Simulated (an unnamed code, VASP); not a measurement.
## One calculation of V3Te8Mo, two programs

INCAR

```
SYSTEM = V3Te8Mo
PREC     = Accurate       ! precision mode
ENCUT    = 520            ! plane-wave cutoff, eV
EDIFF    = 1E-6           ! SCF threshold, eV
ISMEAR   = 0              ! smearing method
SIGMA    = 0.1            ! smearing width, eV
LREAL    = .FALSE.        ! projectors in reciprocal space
LASPH    = .TRUE.         ! aspherical terms in the spheres
NELM     = 150            ! most SCF steps
ALGO     = Normal         ! electronic algorithm
ISIF     = 2              ! what is computed and relaxed
LWAVE    = .FALSE.        ! write WAVECAR
LCHARG   = .FALSE.        ! write CHGCAR
ISPIN    = 2              ! spin polarisation
MAGMOM   = 0.96 -0.96 -0.96 0 0 0 0 0 0 0 0 0 ! initial moments
LORBIT   = 11             ! projections on sites
LMAXMIX  = 4              ! l up to which the mixer works
GGA      = PE             ! functional
NBANDS   = 66             ! bands
```

KPOINTS

```
regular mesh
0
G
  6 6 1
  0 0 0
```

File POSCAR:

```
V3Te8Mo
1.0
    3.5842021000      0.0000000000      0.0000000000
   -1.7921010000      3.1040100000      0.0000000000
    0.0000000000      0.0000000000     29.9584385000
V Te Mo
3 8 1
Direct
    0.0000000000      0.0000000000      0.7482140000
    0.0000000000      0.0000000000      0.2516650000
    0.0000000000      0.0000000000      0.5001190000
    0.6666667000      0.3333333000      0.1936190000
    0.6666667000      0.3333333000      0.4420420000
    0.6666667000      0.3333333000      0.6902280000
    0.6666667000      0.3333333000      0.9391430000
    0.3333333000      0.6666667000      0.0608620000
    0.3333333000      0.6666667000      0.3096970000
    0.3333333000      0.6666667000      0.5581260000
    0.3333333000      0.6666667000      0.8062820000
    0.0000000000      0.0000000000      0.0000030000
```

Input for the unnamed code:

```yaml
crystal:
  lattice:
    - [3.5842021, 0.0, 0.0]
    - [-1.792101, 3.10401, 0.0]
    - [0.0, 0.0, 29.9584385]
  atoms:
    - { symbol: V, position: [0.0, 0.0, 0.748214], spin: 0.96 }
    - { symbol: V, position: [0.0, 0.0, 0.251665], spin: -0.96 }
    - { symbol: V, position: [0.0, 0.0, 0.500119], spin: -0.96 }
    - { symbol: Te, position: [0.6666667, 0.3333333, 0.193619] }
    - { symbol: Te, position: [0.6666667, 0.3333333, 0.442042] }
    - { symbol: Te, position: [0.6666667, 0.3333333, 0.690228] }
    - { symbol: Te, position: [0.6666667, 0.3333333, 0.939143] }
    - { symbol: Te, position: [0.3333333, 0.6666667, 0.060862] }
    - { symbol: Te, position: [0.3333333, 0.6666667, 0.309697] }
    - { symbol: Te, position: [0.3333333, 0.6666667, 0.558126] }
    - { symbol: Te, position: [0.3333333, 0.6666667, 0.806282] }
    - { symbol: Mo, position: [0.0, 0.0, 3.0e-06] }
basis:
  ecutwfc: 420
kpoints:
  mp_grid: { grid: [6, 6, 1] }
hamiltonian:
  xc: pbe
scf:
  occupations: { method: gaussian, width: 0.1 }
  lower_state_search: "off"
output:
  forces: true
  stress: true
  eigenvalues: true
  populations: true
magnetization:
  spin_polarized: true
```

Alike in both runs: task single point; functional PBE; k mesh 6 × 6 × 1; occupations gaussian, width 0.1 eV; collinear spin.

|  | VASP | unnamed code |
| --- | --- | --- |
| version | VASP 6.6.1 | unnamed code |
| potentials or method | VASP PAW PBE potentials, release 64 (V_sv, Te, Mo_sv) | scalar-relativistic, plane waves, PAW |
| plane-wave cutoff (eV) | 520 | 420 |
| valence electrons in the cell | 101 | 181 |

VASP gave:

| Property | Result |
| --- | --- |
| gap on the k mesh at the Fermi level (eV) | none |
| pressure (GPa) | -0.2 |
| traceless stress, the component that is largest in VASP (GPa) | 0.14 |
| rms of the force components (eV/Å) | 0.019 |
| net moment per atom (μB) | 0.05 |
| size of the moment on the site where the two differ most (μB) | 0.70 |

Problem. Which values does the unnamed code return?

Solution. gap on the k mesh at the Fermi level (eV): none; pressure (GPa): -0.3; traceless stress, the component that is largest in VASP (GPa): 0.09; rms of the force components (eV/Å): 0.020; net moment per atom (μB): 0.05; size of the moment on the site where the two differ most (μB): 0.68.

Site moments also hang on the region over which each program counts them. Atom by atom the forces differ by 0.005 eV/Å (rms over components). A gap of «none» marks a metal or a gap that the smearing closes. VASP's potentials hold 101 valence electrons a cell and the unnamed code's 181, so a difference there can come from the potentials and not from the codes.

Spin-orbit coupling is off throughout.

Cost of the runs:

|  | unnamed code | VASP |
| --- | --- | --- |
| wall time | 30 s | not given |
| run on | 4 threads | 1 core |
| processor | Intel Xeon Platinum 8375C (Ice Lake) | AMD EPYC 9R45 (Zen 5) |
| launch command | `dft run input.yaml --threads 4 --pin off --max-ram 8192MiB --backend cpu --events-out ev --progress --plain --runs-dir out` | `mpirun -np 1 vasp_std > vasp.out` |

Each time is that of a single run on a host shared with other jobs, which can slow it. A time includes anything else that the run computed. The unnamed code was a development build. These times show the scale of the cost.
